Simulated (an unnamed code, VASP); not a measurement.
Two plane-wave programs on Zr3AlN4

File INCAR:

```
SYSTEM = Zr3AlN4
PREC = Accurate
ENCUT = 600
EDIFF = 1E-6
ISMEAR = 0
SIGMA = 0.1
LREAL = .FALSE.
LASPH = .TRUE.
NELM = 60
ALGO = Normal
ISIF = 3
LWAVE = .FALSE.
LCHARG = .FALSE.
GGA = PE
IBRION = 2
NSW = 100
EDIFFG = -0.01
```

KPOINTS

```
regular mesh
0
G
  12 12 12
  0 0 0
```

Contents of POSCAR:

```
Zr3AlN4
1.0
   -2.2644209059      2.2644209059      4.4766909560
    2.2644209059     -2.2644209059      4.4766909560
    2.2644209059      2.2644209059     -4.4766909560
Zr Al N
3 1 4
Direct
    0.7500000000      0.2500000000      0.5000000000
    0.5000000000      0.5000000000      0.0000000000
    0.2500000000      0.7500000000      0.5000000000
    0.0000000000      0.0000000000      0.0000000000
    0.5000000000      0.0000000000      0.5000000000
    0.2252900728      0.2252900728      0.0000000000
    0.0000000000      0.5000000000      0.5000000000
    0.7747099272      0.7747099272      0.0000000000
```

Input for the unnamed code:

```yaml
crystal:
  lattice:
    - [-2.2644209059, 2.2644209059, 4.476690956]
    - [2.2644209059, -2.2644209059, 4.476690956]
    - [2.2644209059, 2.2644209059, -4.476690956]
  atoms:
    - { symbol: Zr, position: [0.75, 0.25, 0.5] }
    - { symbol: Zr, position: [0.5, 0.5, 0.0] }
    - { symbol: Zr, position: [0.25, 0.75, 0.5] }
    - { symbol: Al, position: [0.0, 0.0, 0.0] }
    - { symbol: "N", position: [0.5, 0.0, 0.5] }
    - { symbol: "N", position: [0.2252900728, 0.2252900728, 0.0] }
    - { symbol: "N", position: [0.0, 0.5, 0.5] }
    - { symbol: "N", position: [0.7747099272, 0.7747099272, 0.0] }
basis:
  ecutwfc: 420
kpoints:
  mp_grid: { grid: [12, 12, 12] }
hamiltonian:
  xc: pbe
scf:
  occupations: { method: gaussian, width: 0.1 }
output:
  forces: true
  stress: true
  eigenvalues: true
  write_density: true
  write_potential: true
  elf: true
  volumetric_format: npy
relax:
  adjacent_minimum: "off"
  f_tol: 0.01
  max_steps: 80
  cell: { stress_tol: 0.05 }
```

Alike in both runs: task relaxation of cell and atoms; functional PBE; k mesh 12 × 12 × 12; occupations gaussian, width 0.1 eV; no spin polarisation.

```csv
,VASP,unnamed code
version,VASP 6.6.1,unnamed code
potentials or method,"VASP PAW PBE potentials, release 64 (Zr_sv, Al, N)","scalar-relativistic, plane waves, PAW"
plane-wave cutoff (eV),600,420
valence electrons in the cell,59,59
```

```tsv
	VASP	unnamed code	unnamed code less VASP
gap on the k mesh at the Fermi level, each at its own relaxed structure (eV)	none	none	-
relaxed volume (Å³/atom)	11.46	11.46	-0.004
relaxed length of the cell vector where the two differ most in proportion (Å)	5.502	5.502	-0.0006
```

A gap of «none» marks a metal or a gap that the smearing closes.

Time and hardware:

- unnamed code: 66 s of wall time on 1 thread of an AMD EPYC 9R45 (Zen 5), started by `dft run input.yaml --threads 1 --pin off --max-ram 2560MiB --backend cpu --events-out ev --progress --plain --runs-dir out`.

Each time is that of a single run on a host shared with other jobs, which can slow it. The unnamed code's time covers its whole relaxation, of 5 steps. The unnamed code was a development build. These times show the scale of the cost.
